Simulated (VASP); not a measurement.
# CdSe (R3m) in VASP: notebook

The runs below take CdSe through single point, with r2SCAN.

All numbers are computed with VASP 6.6.1; they aren't measurements. Logs are shortened: lines on timing, memory, paths and dates and some standing lists are left out, and cuts for length are marked.

## Step 1: The cell of the first run

Symmetry: R3m, No. 160, trigonal system. The conventional cell has a = 4.272 Å, b = 4.272 Å, c = 10.767 Å, α = 90.00°, β = 90.00°, γ = 120.00°. Within 3.5 Å of Cd (site symmetry 3m) lie 4 Se at 2.64 to 2.65 Å. Within 3.5 Å of Se (site symmetry 3m) lie 4 Cd at 2.64 to 2.65 Å.

## Step 2: Single point, r2SCAN, non-collinear spin, zero start, spin-orbit coupling

Input file POSCAR:

```
CdSe
1.0
    0.0582717968      3.0791519913      3.0791519913
    3.0791519913      0.0582717968      3.0791519913
    3.0791519913      3.0791519913      0.0582717968
Cd Se
1 1
Direct
    0.0020330851      0.0020330851      0.0020330851
    0.2479669149      0.2479669149      0.2479669149
```

Input file INCAR.step1:

```
SYSTEM = CdSe
  PREC = Accurate
  ENCUT = 550
  ISMEAR = 0
  SIGMA = 0.01
  LREAL = .FALSE.
  LASPH = .TRUE.
  NELM = 200
  LNONCOLLINEAR = .TRUE.
  MAGMOM = 0 0 0 0 0 0
  LSORBIT = .TRUE.
  GGA_COMPAT = .FALSE.
  NBANDS = 30
  GGA = PE
  ALGO = Normal
  EDIFF = 1E-5
  LWAVE = .TRUE.
  LCHARG = .FALSE.
```

Input file INCAR.step2:

```
SYSTEM = CdSe
  PREC = Accurate
  ENCUT = 550
  EDIFF = 1E-6
  ISMEAR = 0
  SIGMA = 0.01
  LREAL = .FALSE.
  LASPH = .TRUE.
  NELM = 200
  ALGO = Normal
  ISIF = 2
  LWAVE = .FALSE.
  LCHARG = .FALSE.
  LNONCOLLINEAR = .TRUE.
  MAGMOM = 0 0 0 0 0 0
  LORBIT = 11
  LSORBIT = .TRUE.
  GGA_COMPAT = .FALSE.
  LORBMOM = .TRUE.
  METAGGA = R2SCAN
  LMIXTAU = .TRUE.
  NBANDS = 30
  ISTART = 1
```

Input file KPOINTS:

```
Automatic mesh
0
G
  6 6 6
  0 0 0
```

Potentials or basis: VASP PAW PBE potentials, release 64 (Cd, Se).

The run is started by

```console
$ cat potpaw_PBE.64/Cd/POTCAR potpaw_PBE.64/Se/POTCAR > POTCAR
$ cp INCAR.step1 INCAR
$ mpirun -np 1 vasp_ncl > vasp.out
$ cp INCAR.step2 INCAR
$ mpirun -np 1 vasp_ncl > vasp.out
```

OUTCAR:

```text
SYSTEM = CdSe
   PREC = Accurate
   ENCUT = 550
   EDIFF = 1E-6
   ISMEAR = 0
   LREAL = .FALSE.
   LASPH = .TRUE.
   NELM = 200
   ISIF = 2
   LNONCOLLINEAR = .TRUE.
   LORBIT = 11
   LSORBIT = .TRUE.
   METAGGA = R2SCAN
   ISTART = 1

 ion  position               nearest neighbor table
   1  0.002  0.002  0.002-   2 2.64   2 2.64   2 2.64   2 2.65
   2  0.248  0.248  0.248-   1 2.64   1 2.64   1 2.64   1 2.65

  LATTYP: Found a trigonal (rhomboedric) cell.
 ALAT       =     4.3549683780
 COS(alpha) =     0.5188317174

  Lattice vectors:

 A1 = (   0.0582717968,   3.0791519913,   3.0791519913)
 A2 = (   3.0791519913,   0.0582717968,   3.0791519913)
 A3 = (   3.0791519913,   3.0791519913,   0.0582717968)

Analysis of symmetry for initial positions (statically):
=====================================================================
 Subroutine PRICEL returns:
 Original cell was already a primitive cell.

 Routine SETGRP: Setting up the symmetry group for a
 trigonal (rhombohedral) supercell.

 Subroutine GETGRP returns: Found  6 space group operations
 (whereof  6 operations were pure point group operations)
 out of a pool of 12 trial point group operations.

The static configuration has the point symmetry C_3v.

Analysis of symmetry for dynamics (positions and initial velocities):
=====================================================================
 Subroutine PRICEL returns:
 Original cell was already a primitive cell.

 Routine SETGRP: Setting up the symmetry group for a
 trigonal (rhombohedral) supercell.

 Subroutine GETGRP returns: Found  6 space group operations
 (whereof  6 operations were pure point group operations)
 out of a pool of 12 trial point group operations.

The dynamic configuration has the point symmetry C_3v.

Analysis of structural, dynamic, and magnetic symmetry:
=====================================================================
 Subroutine PRICEL returns:
 Original cell was already a primitive cell.

 Routine SETGRP: Setting up the symmetry group for a
 trigonal (rhombohedral) supercell.

 Subroutine GETGRP returns: Found  6 space group operations
 (whereof  6 operations were pure point group operations)
 out of a pool of 12 trial point group operations.

The overall configuration has the point symmetry C_3v.

 Subroutine INISYM returns: Found  6 space group operations
 (whereof  6 operations are pure point group operations),
 and found     1 'primitive' translations

----------------------------------------------------------------------------------------

                                     Primitive cell

  volume of cell :      56.7307

  direct lattice vectors                    reciprocal lattice vectors
     0.058271797  3.079151991  3.079151991    -0.167066145  0.163963203  0.163963203
     3.079151991  0.058271797  3.079151991     0.163963203 -0.167066145  0.163963203
     3.079151991  3.079151991  0.058271797     0.163963203  0.163963203 -0.167066145

  length of vectors
     4.354968378  4.354968378  4.354968378     0.285795312  0.285795312  0.285795312

  position of ions in fractional coordinates (direct lattice)
     0.002033085  0.002033085  0.002033085
     0.247966915  0.247966915  0.247966915

  ion indices of the primitive-cell ions
   primitive index   ion index
                 1           1
                 2           2

----------------------------------------------------------------------------------------

 KPOINTS: Automatic mesh

Automatic generation of k-mesh.
 Grid dimensions read from file:
 generate k-points for:    6    6    6

 Generating k-lattice:

  Cartesian coordinates                     Fractional coordinates (reciprocal lattice)
    -0.027844357  0.027327200  0.027327200     0.166666667  0.000000000  0.000000000
     0.027327200 -0.027844357  0.027327200     0.000000000  0.166666667  0.000000000
     0.027327200  0.027327200 -0.027844357     0.000000000  0.000000000  0.166666667

  Length of vectors
     0.047632552  0.047632552  0.047632552

[... 100 lines left out ...]
  ---------------------------------------------------
  ext. energy  EPLUGINS =         0.00000000
  ---------------------------------------------------
  free energy    TOTEN  =       -35.95063517 eV

  energy without entropy =      -35.95063517  energy(sigma->0) =      -35.95063517

 E-fermi :   0.8203     XC(G=0):  -9.3878

 val. band max:        0.7430106782   @ k =   0.0000   0.0000   0.0000
 cond. band min:       1.6349740697   @ k =   0.0000   0.0000   0.0000
 fundamental gap:      0.8919633914
 Fermi energy:         0.8203218202

 k-point     1 :       0.0000    0.0000    0.0000
  band No.  band energies     occupation
      1     -12.3895      1.00000
      2     -12.3895      1.00000
      3      -7.8487      1.00000
      4      -7.8487      1.00000
      5      -7.8403      1.00000
      6      -7.8403      1.00000
[... 781 lines left out ...]
     29      11.7072      0.00000
     30      11.7259      0.00000

 [... further k-points ...]

------------------------ aborting loop because EDIFF is reached ----------------------------------------

  FORCE on cell =-STRESS in cart. coord.  units (eV):
  Direction    XX          YY          ZZ          XY          YZ          ZX
  --------------------------------------------------------------------------------------
  -------------------------------------------------------------------------------------
  Total        0.3875812      0.3875812      0.3875812     -0.1548552     -0.1548552     -0.1548552
  in kB       10.9459891     10.9459891     10.9459891     -4.3733888     -4.3733888     -4.3733888
  external PRESSURE =      10.9459891 kB  Pullay stress =       0.0000000 kB

 VOLUME and BASIS-vectors are now :
 -----------------------------------------------------------------------------
  energy-cutoff  :      550.00
  volume of cell :       56.73
      direct lattice vectors                 reciprocal lattice vectors
     0.058271797  3.079151991  3.079151991    -0.167066145  0.163963203  0.163963203
     3.079151991  0.058271797  3.079151991     0.163963203 -0.167066145  0.163963203
     3.079151991  3.079151991  0.058271797     0.163963203  0.163963203 -0.167066145

 POSITION                                       TOTAL-FORCE (eV/Angst)
 -----------------------------------------------------------------------------------
      0.01264      0.01264      0.01264         0.000916      0.000916      0.000916
      1.54151      1.54151      1.54151        -0.000916     -0.000916     -0.000916
 -----------------------------------------------------------------------------------
    total drift:                               -0.000115     -0.000115     -0.000115

  FREE ENERGIE OF THE ION-ELECTRON SYSTEM (eV)
  ---------------------------------------------------
  free  energy   TOTEN  =       -35.9506351679 eV

  energy  without entropy=      -35.9506351679  energy(sigma->0) =      -35.95063517

 orbital moment (x)

 # of ion     p       d       tot
 ----------------------------------------
  1        -0.000   0.000   0.000
  2        -0.000   0.000  -0.000
 ----------------------------------------
           -0.000   0.000   0.000

 orbital moment (y)

 # of ion     p       d       tot
 ----------------------------------------
  1         0.000   0.000   0.000
  2         0.000   0.000   0.000
 ----------------------------------------
            0.000   0.000   0.000

 orbital moment (z)

 # of ion     p       d       tot
 ----------------------------------------
  1         0.000  -0.000  -0.000
  2         0.000  -0.000  -0.000
 ----------------------------------------
            0.000  -0.000  -0.000

 Spin-Orbit-Coupling matrix elements

 Ion:    1  E_soc:     -0.0553789
 l=   1
     0.0000000    -0.0024474    -0.0024474
    -0.0024474     0.0000000    -0.0024474
    -0.0024474    -0.0024474     0.0000000
 l=   2
     0.0000000    -0.0013843     0.0000000    -0.0013843    -0.0053981
    -0.0013843     0.0000000    -0.0040486    -0.0013843    -0.0013495
     0.0000000    -0.0040486     0.0000000    -0.0040486     0.0000000
    -0.0013843    -0.0013843    -0.0040486     0.0000000    -0.0013495
    -0.0053981    -0.0013495     0.0000000    -0.0013495     0.0000000
 l=   3
     0.0000000     0.0000000     0.0000000     0.0000000     0.0000000     0.0000000     0.0000000
     0.0000000     0.0000000     0.0000000     0.0000000     0.0000000     0.0000000     0.0000000
     0.0000000     0.0000000     0.0000000     0.0000000     0.0000000     0.0000000     0.0000000
     0.0000000     0.0000000     0.0000000     0.0000000     0.0000000     0.0000000     0.0000000
     0.0000000     0.0000000     0.0000000     0.0000000     0.0000000     0.0000000     0.0000000
     0.0000000     0.0000000     0.0000000     0.0000000     0.0000000     0.0000000     0.0000000
     0.0000000     0.0000000     0.0000000     0.0000000     0.0000000     0.0000000     0.0000000

 Ion:    2  E_soc:     -0.0372899
 l=   1
     0.0000000    -0.0062078    -0.0062078
    -0.0062078     0.0000000    -0.0062078
    -0.0062078    -0.0062078     0.0000000
 l=   2
     0.0000000    -0.0000034     0.0000000    -0.0000034    -0.0000038
    -0.0000034     0.0000000    -0.0000028    -0.0000034    -0.0000009
     0.0000000    -0.0000028     0.0000000    -0.0000028     0.0000000
    -0.0000034    -0.0000034    -0.0000028     0.0000000    -0.0000009
    -0.0000038    -0.0000009     0.0000000    -0.0000009     0.0000000
 l=   3
     0.0000000     0.0000000     0.0000000     0.0000000     0.0000000     0.0000000     0.0000000
     0.0000000     0.0000000     0.0000000     0.0000000     0.0000000     0.0000000     0.0000000
     0.0000000     0.0000000     0.0000000     0.0000000     0.0000000     0.0000000     0.0000000
     0.0000000     0.0000000     0.0000000     0.0000000     0.0000000     0.0000000     0.0000000
     0.0000000     0.0000000     0.0000000     0.0000000     0.0000000     0.0000000     0.0000000
     0.0000000     0.0000000     0.0000000     0.0000000     0.0000000     0.0000000     0.0000000
     0.0000000     0.0000000     0.0000000     0.0000000     0.0000000     0.0000000     0.0000000

 total charge

# of ion       s       p       d       tot
------------------------------------------
    1        0.420   0.303   9.573  10.296
    2        1.438   2.449   0.021   3.908
--------------------------------------------------
tot          1.858   2.752   9.594  14.205

 magnetization (x)

# of ion       s       p       d       tot
------------------------------------------
    1       -0.000   0.000  -0.000  -0.000
    2        0.000  -0.000   0.000  -0.000
--------------------------------------------------
tot         -0.000  -0.000  -0.000  -0.000

 magnetization (y)

# of ion       s       p       d       tot
------------------------------------------
    1        0.000   0.000  -0.000  -0.000
    2        0.000   0.000   0.000   0.000
--------------------------------------------------
tot          0.000   0.000  -0.000   0.000

 magnetization (z)

# of ion       s       p       d       tot
------------------------------------------
    1        0.000   0.000  -0.000  -0.000
    2        0.000   0.000   0.000   0.000
--------------------------------------------------
tot          0.000   0.000  -0.000   0.000
```

Wall time 34 min (1 thread of Oxide Virtual Turin-like, shared host); peak memory 0.51 GiB.

What came out:

| Property | Result |
| --- | --- |
| Free energy | -35.9506 eV |
| Pressure | 1.1 GPa |
| Net moment | 0.00 μB per cell |
| Valence electrons inside the program's atomic spheres | Cd 10.30; Se 3.91 |

Stress tensor (GPa, compression positive):
```
 1.09 -0.44 -0.44
-0.44  1.09 -0.44
-0.44 -0.44  1.09
```

Moments on the atoms (μB; x, y, z):
```
Cd  0.00 0.00 0.00
Se  0.00 0.00 0.00
```

Caveat: the PAW data sets were made with another functional, which shifts forces and pressure a little.

## Step 3: Single point, r2SCAN, non-collinear spin, zero start, spin-orbit coupling

POSCAR is that of step 2.

Input file INCAR.step1:

```
  PREC = Accurate
  ENCUT = 550
  ISMEAR = 0
  SIGMA = 0.01
  LREAL = F
  LASPH = T
  NELM = 200
  LNONCOLLINEAR = T
  MAGMOM = 0 0 0 0 0 0
  LSORBIT = T
  GGA_COMPAT = F
  NBANDS = 30
  GGA = PE
  ALGO = Normal
  EDIFF = 1E-5
  LWAVE = T
  LCHARG = F
```

Input file INCAR.step2:

```
  PREC = Accurate
  ENCUT = 550
  EDIFF = 1E-6
  ISMEAR = 0
  SIGMA = 0.01
  LREAL = F
  LASPH = T
  NELM = 200
  ALGO = Normal
  ISIF = 2
  LWAVE = F
  LCHARG = F
  LNONCOLLINEAR = T
  MAGMOM = 0 0 0 0 0 0
  LORBIT = 11
  LSORBIT = T
  GGA_COMPAT = F
  LORBMOM = T
  METAGGA = R2SCAN
  LMIXTAU = T
  NBANDS = 30
  ISTART = 1
```

Input file KPOINTS:

```
regular mesh
0
Gamma
  6 6 6
```

Potentials or basis: VASP PAW PBE potentials, release 64 (Cd, Se).

The run is started by

```console
$ cat potpaw_PBE.64/Cd/POTCAR potpaw_PBE.64/Se/POTCAR > POTCAR
$ cp INCAR.step1 INCAR
$ mpirun -np 1 vasp_ncl > vasp.out
$ cp INCAR.step2 INCAR
$ mpirun -np 1 vasp_ncl > vasp.out
```

OUTCAR:

```text
PREC = Accurate
   ENCUT = 550
   EDIFF = 1E-6
   ISMEAR = 0
   LREAL = F
   LASPH = T
   NELM = 200
   ISIF = 2
   LNONCOLLINEAR = T
   LORBIT = 11
   LSORBIT = T
   METAGGA = R2SCAN
   ISTART = 1

 ion  position               nearest neighbor table
   1  0.002  0.002  0.002-   2 2.64   2 2.64   2 2.64   2 2.65
   2  0.248  0.248  0.248-   1 2.64   1 2.64   1 2.64   1 2.65

  LATTYP: Found a trigonal (rhomboedric) cell.
 ALAT       =     4.3549683780
 COS(alpha) =     0.5188317174

  Lattice vectors:

 A1 = (   0.0582717968,   3.0791519913,   3.0791519913)
 A2 = (   3.0791519913,   0.0582717968,   3.0791519913)
 A3 = (   3.0791519913,   3.0791519913,   0.0582717968)

Analysis of symmetry for initial positions (statically):
=====================================================================
 Subroutine PRICEL returns:
 Original cell was already a primitive cell.

 Routine SETGRP: Setting up the symmetry group for a
 trigonal (rhombohedral) supercell.

 Subroutine GETGRP returns: Found  6 space group operations
 (whereof  6 operations were pure point group operations)
 out of a pool of 12 trial point group operations.

The static configuration has the point symmetry C_3v.

Analysis of symmetry for dynamics (positions and initial velocities):
=====================================================================
 Subroutine PRICEL returns:
 Original cell was already a primitive cell.

 Routine SETGRP: Setting up the symmetry group for a
 trigonal (rhombohedral) supercell.

 Subroutine GETGRP returns: Found  6 space group operations
 (whereof  6 operations were pure point group operations)
 out of a pool of 12 trial point group operations.

The dynamic configuration has the point symmetry C_3v.

Analysis of structural, dynamic, and magnetic symmetry:
=====================================================================
 Subroutine PRICEL returns:
 Original cell was already a primitive cell.

 Routine SETGRP: Setting up the symmetry group for a
[... 1006 lines left out ...]
  1         0.000   0.000   0.000
  2         0.000   0.000   0.000
 ----------------------------------------
            0.000   0.000   0.000

 orbital moment (z)

 # of ion     p       d       tot
 ----------------------------------------
  1         0.000  -0.000  -0.000
  2         0.000  -0.000  -0.000
 ----------------------------------------
            0.000  -0.000  -0.000

 Spin-Orbit-Coupling matrix elements

 Ion:    1  E_soc:     -0.0553789
 l=   1
     0.0000000    -0.0024474    -0.0024474
    -0.0024474     0.0000000    -0.0024474
    -0.0024474    -0.0024474     0.0000000
 l=   2
     0.0000000    -0.0013843     0.0000000    -0.0013843    -0.0053981
    -0.0013843     0.0000000    -0.0040486    -0.0013843    -0.0013495
     0.0000000    -0.0040486     0.0000000    -0.0040486     0.0000000
    -0.0013843    -0.0013843    -0.0040486     0.0000000    -0.0013495
    -0.0053981    -0.0013495     0.0000000    -0.0013495     0.0000000
 l=   3
     0.0000000     0.0000000     0.0000000     0.0000000     0.0000000     0.0000000     0.0000000
     0.0000000     0.0000000     0.0000000     0.0000000     0.0000000     0.0000000     0.0000000
     0.0000000     0.0000000     0.0000000     0.0000000     0.0000000     0.0000000     0.0000000
     0.0000000     0.0000000     0.0000000     0.0000000     0.0000000     0.0000000     0.0000000
     0.0000000     0.0000000     0.0000000     0.0000000     0.0000000     0.0000000     0.0000000
     0.0000000     0.0000000     0.0000000     0.0000000     0.0000000     0.0000000     0.0000000
     0.0000000     0.0000000     0.0000000     0.0000000     0.0000000     0.0000000     0.0000000

 Ion:    2  E_soc:     -0.0372899
 l=   1
     0.0000000    -0.0062078    -0.0062078
    -0.0062078     0.0000000    -0.0062078
    -0.0062078    -0.0062078     0.0000000
 l=   2
     0.0000000    -0.0000034     0.0000000    -0.0000034    -0.0000038
    -0.0000034     0.0000000    -0.0000028    -0.0000034    -0.0000009
     0.0000000    -0.0000028     0.0000000    -0.0000028     0.0000000
    -0.0000034    -0.0000034    -0.0000028     0.0000000    -0.0000009
    -0.0000038    -0.0000009     0.0000000    -0.0000009     0.0000000
 l=   3
     0.0000000     0.0000000     0.0000000     0.0000000     0.0000000     0.0000000     0.0000000
     0.0000000     0.0000000     0.0000000     0.0000000     0.0000000     0.0000000     0.0000000
     0.0000000     0.0000000     0.0000000     0.0000000     0.0000000     0.0000000     0.0000000
     0.0000000     0.0000000     0.0000000     0.0000000     0.0000000     0.0000000     0.0000000
     0.0000000     0.0000000     0.0000000     0.0000000     0.0000000     0.0000000     0.0000000
     0.0000000     0.0000000     0.0000000     0.0000000     0.0000000     0.0000000     0.0000000
     0.0000000     0.0000000     0.0000000     0.0000000     0.0000000     0.0000000     0.0000000

 total charge

# of ion       s       p       d       tot
------------------------------------------
    1        0.420   0.303   9.573  10.296
    2        1.438   2.449   0.021   3.908
--------------------------------------------------
tot          1.858   2.752   9.594  14.205

 magnetization (x)

# of ion       s       p       d       tot
------------------------------------------
    1       -0.000   0.000  -0.000  -0.000
    2        0.000  -0.000   0.000  -0.000
--------------------------------------------------
tot         -0.000  -0.000  -0.000  -0.000

 magnetization (y)

# of ion       s       p       d       tot
------------------------------------------
    1        0.000   0.000  -0.000  -0.000
    2        0.000   0.000   0.000   0.000
--------------------------------------------------
tot          0.000   0.000  -0.000   0.000

 magnetization (z)

# of ion       s       p       d       tot
------------------------------------------
    1        0.000   0.000  -0.000  -0.000
    2        0.000   0.000   0.000   0.000
--------------------------------------------------
tot          0.000   0.000  -0.000   0.000
```

It took 34 min on 1 thread of Oxide Virtual Turin-like, shared host; peak memory 0.51 GiB.

What came out:

```
Free energy                                           : -35.9506 eV
Pressure                                              : 1.1 GPa
Net moment                                            : 0.00 μB per cell
Valence electrons inside the program's atomic spheres : Cd 10.30; Se 3.91
```

Moments on the atoms (μB; x, y, z):
```
Cd  0.00 0.00 0.00
Se  0.00 0.00 0.00
```

Caveat: the PAW data sets were made with another functional, which shifts forces and pressure a little.
